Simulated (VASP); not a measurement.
# Si30B (a cell with a defect) in VASP: notebook

Runs on Si30B (a cell with a defect). Level: PBE. Tasks: single point.

Program: VASP 6.6.1. These are calculated values, not measurements. Logs are shortened: lines on timing, memory, paths and dates and some standing lists are left out, and cuts for length are marked.

### 1 The cell of the first run

The cell holds a defect, 31 atoms: a = 9.474 Å, b = 9.474 Å, c = 9.474 Å, α = 109.47°, β = 109.47°, γ = 109.47°.

### 2 Single point, PBE, collinear spin

Contents of INCAR:

```
PREC     = Accurate       # precision mode
ENCUT    = 420            # plane-wave cutoff, eV
EDIFF    = 1E-6           # SCF threshold, eV
ISMEAR   = -1             # smearing method
SIGMA    = 0.01           # smearing width, eV
LREAL    = Auto         
LASPH    = True           # aspherical terms in the spheres
NELM     = 200            # most SCF steps
ALGO     = Normal         # electronic algorithm
ISIF     = 2              # what is computed and relaxed
LWAVE    = False          # write WAVECAR
LCHARG   = False          # write CHGCAR
ISPIN    = 2              # spin polarisation
MAGMOM   = 0.01 0 0 0.01 0.01 0.01 0.01 0.01 0.01 0 0 0.01 0 0.01 0 0.01 0.01 0 0 0.01 0.01 0.01 0.17 0 0.01 0 0 0.01 0 0.01 0.04 # initial moments
LORBIT   = 11             # projections on sites
NUPDOWN  = 1.0            # fixed moment
GGA      = PE             # functional
NBANDS   = 86             # bands
GGA_COMPAT= False
```

Contents of KPOINTS:

```
Automatic mesh
0
Gamma
  1 1 1
```

Contents of POSCAR:

```
Si30B
1.0
   -5.4697269700      5.4697269700      5.4697269700
    5.4697269700     -5.4697269700      5.4697269700
    5.4697269700      5.4697269700     -5.4697269700
Si B
30 1
Direct
   -0.0024150200      0.0047380793      0.2422946350
    0.0075798116      0.2516911735      0.0106808805
    0.0037745943      0.5094295411      0.7516502236
    0.0117132903      0.7527949791      0.4999674600
    0.2497647520      0.0067160573      0.0027957520
    0.2548044002      0.2620277041      0.7570930912
    0.2533182200      0.7424306592      0.2523852667
    0.5005727004     -0.0101246370      0.7472623446
    0.4999356485      0.1956103122      0.4998970726
    0.5237759610      0.5240545855      0.2982441370
    0.4962865633      0.7409123019     -0.0109828151
    0.7531476475      0.0079008514      0.5001522955
    0.7520876312      0.2577450406      0.2482498683
    0.7468807899      0.5038888623     -0.0032145115
    0.7249386527      0.7252514653      0.7012234836
    0.0040708613      0.0025539666      0.4996110437
    0.0174802144      0.2726997176      0.2713599798
   -0.0027813088      0.4956362566     -0.0020383101
   -0.0017656274      0.7545498199      0.7437815493
    0.2408733575     -0.0112140881      0.2421862201
    0.2648144977      0.2671710138      0.0230648624
    0.2458116296      0.5010916477      0.7281341504
    0.2548395025      0.7252350111      0.4997909429
    0.4991285698     -0.0022552314      0.0017985358
    0.4984831080      0.2464694321      0.7574977732
    0.5072230324      0.7529386791      0.2525386564
    0.7544486265      0.0001945252      0.7475113516
    0.7575848891      0.2614868179      0.4999554850
    0.7545745926      0.5107521848      0.2558888236
    0.7410947607      0.7439495650     -0.0234117719
    0.1868984513      0.4992165084      0.4997096775
```

Potentials or basis: VASP PAW PBE potentials, release 64 (Si, B).

Started as:

```
$ cat potpaw_PBE.64/Si/POTCAR potpaw_PBE.64/B/POTCAR > POTCAR
$ mpirun -np 1 vasp_gam > vasp.out
```

OUTCAR:

```text
PREC = Accurate
   ENCUT = 420
   EDIFF = 1E-6
   ISMEAR = -1
   LREAL = Auto
   LASPH = True
   NELM = 200
   ISIF = 2
   ISPIN = 2
   LORBIT = 11
   NUPDOWN = 1.0
   GGA = PE

 ion  position               nearest neighbor table
   1  0.998  0.005  0.242-  20 2.36  17 2.40  16 2.43  30 2.47
   2  0.008  0.252  0.011-  21 2.35  17 2.38  18 2.39  27 2.43
   3  0.004  0.509  0.752-  28 2.36  19 2.37  18 2.40  22 2.40
   4  0.012  0.753  0.500-  19 2.35  29 2.35  16 2.39  23 2.40
   5  0.250  0.007  0.003-  20 2.36  21 2.36  24 2.40  19 2.41
   6  0.255  0.262  0.757-  25 2.36  22 2.40  16 2.43  21 2.47
   7  0.253  0.742  0.252-  26 2.37  18 2.39  23 2.40  20 2.41
   8  0.501  0.990  0.747-  27 2.37  24 2.39  23 2.40  25 2.41
   9  0.500  0.196  0.500-  28 2.31  25 2.33  20 2.33
  10  0.524  0.524  0.298-  29 2.39  26 2.39  21 2.50  15 3.12
  11  0.496  0.741  0.989-  30 2.35  22 2.38  24 2.39  26 2.43
  12  0.753  0.008  0.500-  27 2.36  26 2.36  28 2.39  16 2.40
  13  0.752  0.258  0.248-  28 2.36  29 2.37  24 2.40  17 2.40
  14  0.747  0.504  0.997-  25 2.36  30 2.36  18 2.40  29 2.41
  15  0.725  0.725  0.701-  19 2.39  27 2.39  30 2.50  10 3.12
[... 13 lines left out ...]
  29  0.755  0.511  0.256-   4 2.35  13 2.37  10 2.39  14 2.41
  30  0.741  0.744  0.977-  11 2.35  14 2.36   1 2.47  15 2.50
  31  0.187  0.499  0.500-  23 2.02  17 2.04  22 2.04

  LATTYP: Found a body centered cubic cell.
 ALAT       =    10.9394539400

  Lattice vectors:

 A1 = (  -5.4697269700,   5.4697269700,   5.4697269700)
 A2 = (   5.4697269700,  -5.4697269700,   5.4697269700)
 A3 = (   5.4697269700,   5.4697269700,  -5.4697269700)

Analysis of symmetry for initial positions (statically):
=====================================================================
 Subroutine PRICEL returns:
 Original cell was already a primitive cell.

 Routine SETGRP: Setting up the symmetry group for a
 body centered cubic supercell.

 Subroutine GETGRP returns: Found  1 space group operations
 (whereof  1 operations were pure point group operations)
 out of a pool of 48 trial point group operations.

The static configuration has the point symmetry C_1 .

Analysis of symmetry for dynamics (positions and initial velocities):
=====================================================================
 Subroutine PRICEL returns:
 Original cell was already a primitive cell.

 Routine SETGRP: Setting up the symmetry group for a
 body centered cubic supercell.

 Subroutine GETGRP returns: Found  1 space group operations
 (whereof  1 operations were pure point group operations)
 out of a pool of 48 trial point group operations.

The dynamic configuration has the point symmetry C_1 .

Analysis of structural, dynamic, and magnetic symmetry:
=====================================================================
 Subroutine PRICEL returns:
 Original cell was already a primitive cell.

 Routine SETGRP: Setting up the symmetry group for a
 body centered cubic supercell.

 Subroutine GETGRP returns: Found  1 space group operations
 (whereof  1 operations were pure point group operations)
 out of a pool of 48 trial point group operations.

The overall configuration has the point symmetry C_1 .

 Subroutine INISYM returns: Found  1 space group operations
 (whereof  1 operations are pure point group operations),
 and found     1 'primitive' translations

----------------------------------------------------------------------------------------

                                     Primitive cell

  volume of cell :     654.5713

  direct lattice vectors                    reciprocal lattice vectors
    -5.469726970  5.469726970  5.469726970     0.000000000  0.091412241  0.091412241
     5.469726970 -5.469726970  5.469726970     0.091412241  0.000000000  0.091412241
     5.469726970  5.469726970 -5.469726970     0.091412241  0.091412241  0.000000000

  length of vectors
     9.473845016  9.473845016  9.473845016     0.129276431  0.129276431  0.129276431

  position of ions in fractional coordinates (direct lattice)
     0.997584980  0.004738079  0.242294635
     0.007579812  0.251691173  0.010680880
     0.003774594  0.509429541  0.751650224
     0.011713290  0.752794979  0.499967460
     0.249764752  0.006716057  0.002795752
     0.254804400  0.262027704  0.757093091
[... 23 lines left out ...]
     0.741094761  0.743949565  0.976588228
     0.186898451  0.499216508  0.499709678

  ion indices of the primitive-cell ions
   primitive index   ion index
                 1           1
                 2           2
                 3           3
                 4           4
                 5           5
                 6           6
[... 23 lines left out ...]
                30          30
                31          31

----------------------------------------------------------------------------------------

 KPOINTS: Automatic mesh

Automatic generation of k-mesh.
 Grid dimensions read from file:
 generate k-points for:    1    1    1

 Generating k-lattice:

  Cartesian coordinates                     Fractional coordinates (reciprocal lattice)
     0.000000000  0.091412241  0.091412241     1.000000000  0.000000000  0.000000000
     0.091412241  0.000000000  0.091412241     0.000000000  1.000000000  0.000000000
     0.091412241  0.091412241  0.000000000     0.000000000  0.000000000  1.000000000

  Length of vectors
     0.129276431  0.129276431  0.129276431

  Shift w.r.t. Gamma in fractional coordinates (k-lattice)
     0.000000000  0.000000000  0.000000000

 Subroutine IBZKPT returns following result:
 ===========================================

 Found      1 irreducible k-points:

 Following reciprocal coordinates:
            Coordinates               Weight
  0.000000  0.000000  0.000000      1.000000
   k-points           NKPTS =      1   k-points in BZ     NKDIM =      1   number of bands    NBANDS=     86
   number of dos      NEDOS =    301   number of ions     NIONS =     31
   total plane-waves  NPLWV = 262144
   dimension x,y,z NGX =    64 NGY =   64 NGZ =   64
   dimension x,y,z NGXF=   128 NGYF=  128 NGZF=  128
   ions per type =              30   1
   NGX,Y,Z   is equivalent  to a cutoff of  11.23, 11.23, 11.23 a.u.
   NGXF,Y,Z  is equivalent  to a cutoff of  22.46, 22.46, 22.46 a.u.
 SYSTEM =  unknown system
   PREC   = accura    normal or accurate (medium, high low for compatibility)
   ISTART =      0    job   : 0-new  1-cont  2-samecut
   ICHARG =      2    charge: 1-file 2-atom 10-const
   ISPIN  =      2    spin polarized calculation?
   LNONCOLLINEAR =      F non collinear calculations
   LSORBIT =      F    spin-orbit coupling
   LASPH  =      T    aspherical Exc in radial PAW
   ENCUT  =  420.0 eV  30.87 Ry    5.56 a.u.  15.83 15.83 15.83*2*pi/ulx,y,z
   NELM   =    200;   NELMIN=  2; NELMDL= -5     # of ELM steps
   EDIFF  = 0.1E-05   stopping-criterion for ELM
   LREAL  =      T    real-space projection
   EDIFFG = 0.1E-04   stopping-criterion for IOM
   NSW    =      0    number of steps for IOM
   IBRION =     -1    ionic relax: 0-MD 1-quasi-New 2-CG
   NFREE  =      0    steps in history (QN), initial steepest desc. (CG)
   ISIF   =      2    stress and relaxation
   ISYM   =      2    0-nonsym 1-usesym 2-fastsym
   POTIM  = 0.5000    time-step for ionic-motion
   TEBEG  =    0.0;   TEEND  =   0.0 temperature during run
   PSTRESS=    0.0 pullay stress
   NELECT =     123.0000    total number of electrons
   NUPDOWN=       1.0000    fix difference up-down
   EMIN   =  10.00;   EMAX   =-10.00  energy-range for DOS
   EFERMI =   0.00;   METHOD = LEGACY
   ISMEAR =    -1;   SIGMA  =   0.01  broadening in eV -4-tet -1-fermi 0-gaus
   EFERMI_NEDOS =   21; number of points for ismear=-14 and -15
   IALGO  =     38    algorithm
   IMIX   =      4    mixing-type and parameters
     AMIX     =   0.40;   BMIX     =  1.00
     AMIX_MAG =   1.60;   BMIX_MAG =  1.00
  volume/ion in A,a.u.               =      21.12       142.49
  Fermi-wavevector in a.u.,A,eV,Ry     =   0.937686  1.771970 11.962998  0.879256
  Thomas-Fermi vector in A             =   2.064822
   LORBIT       =     11    0 simple, 1 ext, 2 COOP (PROOUT), +10 PAW based schemes
   GGA     = PE    functional components
   LHFCALC =     F    Hartree Fock is set to
   AEXX    =    0.0000 exact exchange contribution
   IVDW    =     0    specifies the selected vdW correction
   LEPSILON=     F    determine dielectric tensor
   LRPA    =     F    only Hartree local field effects (RPA)
 spin polarized calculation
  energy-cutoff  :      420.00
  volume of cell :      654.57
 maximum number of plane-waves:      6420
 NGX is ok and might be reduce to    64
   NGX = 31   NGY = 31   NGZ = 31

 number of electron     122.9999999 magnetization       0.9999997

 Free energy of the ion-electron system (eV)
  ---------------------------------------------------
  ext. energy  EPLUGINS =         0.00000000
  ---------------------------------------------------
  free energy    TOTEN  =      -162.58547663 eV

  energy without entropy =     -162.58547663  energy(sigma->0) =     -162.58547663

 E-fermi :   5.1110     XC(G=0):  -9.1376

 val. band max:        5.3737890987   @ k =   0.0000   0.0000   0.0000
 cond. band min:       5.5784122208   @ k =   0.0000   0.0000   0.0000
 fundamental gap:      0.2046231221
 Fermi energy:         5.6238519971

 spin component 1

 k-point     1 :       0.0000    0.0000    0.0000
  band No.  band energies     occupation
      1      -6.5354      1.00000
      2      -4.8115      1.00000
      3      -4.7344      1.00000
      4      -4.6955      1.00000
      5      -4.6335      1.00000
      6      -4.6030      1.00000
[... 65 lines left out ...]
     72       7.5332      0.00000
     73       7.5349      0.00000
 Fermi energy:         5.1110327781

 spin component 2

 k-point     1 :       0.0000    0.0000    0.0000
  band No.  band energies     occupation
      1      -6.5031      1.00000
      2      -4.7556      1.00000
      3      -4.6987      1.00000
      4      -4.6639      1.00000
      5      -4.6051      1.00000
      6      -4.5803      1.00000
[... 65 lines left out ...]
     72       7.5793      0.00000
     73       7.5824      0.00000
 [bands above 73 left out]

------------------------ aborting loop because EDIFF is reached ----------------------------------------

  FORCE on cell =-STRESS in cart. coord.  units (eV):
  Direction    XX          YY          ZZ          XY          YZ          ZX
  --------------------------------------------------------------------------------------
  -------------------------------------------------------------------------------------
  Total      -10.6343976    -10.6396391     -6.6394124     -7.6573010      1.8954209     -1.9120580
  in kB      -26.0295429    -26.0423724    -16.2511197    -18.7425796      4.6393732     -4.6800953
  external PRESSURE =     -22.7743450 kB  Pullay stress =       0.0000000 kB

 VOLUME and BASIS-vectors are now :
 -----------------------------------------------------------------------------
  energy-cutoff  :      420.00
  volume of cell :      654.57
      direct lattice vectors                 reciprocal lattice vectors
    -5.469726970  5.469726970  5.469726970     0.000000000  0.091412241  0.091412241
     5.469726970 -5.469726970  5.469726970     0.091412241  0.000000000  0.091412241
     5.469726970  5.469726970 -5.469726970     0.091412241  0.091412241  0.000000000

 POSITION                                       TOTAL-FORCE (eV/Angst)
 -----------------------------------------------------------------------------------
     -4.10532      6.75589      4.15715         0.005517     -0.012974     -0.001972
      1.39364     -1.27680      1.35972         0.002901      0.001415     -0.005272
      6.87712      1.34553     -1.30423        -0.011551      0.002258      0.000868
      6.78820     -1.31883      1.44697        -0.007541     -0.003099     -0.001207
     -1.31412      1.34470      1.38759         0.007064     -0.000375      0.001044
      4.18060      4.10158     -1.31416         0.007171      0.000899      0.014402
[... 23 lines left out ...]
      5.35729      5.32606      2.78112        -0.016603      0.019890      0.000560
      4.44157      1.02498      1.01959         0.001968      0.007580      0.005452
 -----------------------------------------------------------------------------------
    total drift:                                0.000335      0.002319      0.000095

  FREE ENERGIE OF THE ION-ELECTRON SYSTEM (eV)
  ---------------------------------------------------
  free  energy   TOTEN  =      -162.5854766342 eV

  energy  without entropy=     -162.5854766342  energy(sigma->0) =     -162.58547663

 total charge

# of ion       s       p       d       tot
------------------------------------------
    1        0.741   0.904   0.000   1.645
    2        0.741   0.923   0.000   1.664
    3        0.743   0.925   0.000   1.668
    4        0.748   0.925   0.000   1.673
    5        0.742   0.921   0.000   1.663
    6        0.741   0.904   0.000   1.645
[... 23 lines left out ...]
   30        0.748   0.888   0.000   1.636
   31        0.692   1.052   0.000   1.744
--------------------------------------------------
tot         23.158  28.302   0.000  51.460

 magnetization (x)

# of ion       s       p       d       tot
------------------------------------------
    1        0.001   0.002   0.000   0.002
    2        0.002   0.018   0.000   0.020
    3       -0.000   0.002   0.000   0.002
    4        0.000   0.009   0.000   0.010
    5        0.001   0.014   0.000   0.015
    6        0.001   0.002   0.000   0.002
[... 23 lines left out ...]
   30        0.003   0.002   0.000   0.005
   31        0.005   0.028   0.000   0.033
--------------------------------------------------
tot          0.071   0.239   0.000   0.310
```

Wall time 3.8 min (1 thread of Intel Xeon 8481C, shared host); peak memory 0.71 GiB.

What came out:

| Property | Result |
| --- | --- |
| Free energy | -162.5855 eV |
| Pressure | -2.3 GPa |
| Largest force | 0.026 eV/Å |
| Net moment | 1.00 μB per cell |
| Site moments | Si +0.00, +0.02, +0.01, +0.07 (each value once); B +0.03 μB |
| Valence electrons inside the program's atomic spheres | Si 1.65, 1.66, 1.67, 1.59, 1.64, 1.68 (each value once); B 1.74 |

Forces in eV/Å, atoms in the order of the input:
```
Si   0.006 -0.013 -0.002
Si   0.003  0.001 -0.005
Si  -0.012  0.002  0.001
Si  -0.008 -0.003 -0.001
Si   0.007  0.000  0.001
Si   0.007  0.001  0.014
Si  -0.002  0.004  0.002
Si  -0.005  0.010  0.008
Si  -0.007  0.002  0.005
Si  -0.007 -0.012  0.007
Si  -0.011  0.008  0.010
Si  -0.001 -0.011  0.012
Si  -0.009  0.007  0.004
Si   0.003 -0.004 -0.008
Si   0.018  0.001  0.007
Si   0.000  0.015 -0.007
Si  -0.001 -0.004 -0.003
Si   0.004 -0.012  0.007
Si  -0.002  0.005 -0.008
Si   0.009  0.008 -0.001
Si  -0.010  0.003 -0.008
Si   0.006  0.002 -0.007
Si   0.012 -0.010  0.006
Si   0.011 -0.005 -0.004
Si  -0.001 -0.013 -0.002
Si   0.006 -0.001 -0.008
Si  -0.010 -0.004  0.003
Si   0.008 -0.008 -0.016
Si   0.000  0.004 -0.013
Si  -0.017  0.020  0.001
B    0.002  0.008  0.005
```

Caveat: the k points lie up to 0.81 Å⁻¹ apart, too coarse for converged energies, forces and pressures; the total moment is fixed, so each spin has its own Fermi level and the state may be an excited one.

(Part 1 of 2 ends here.)
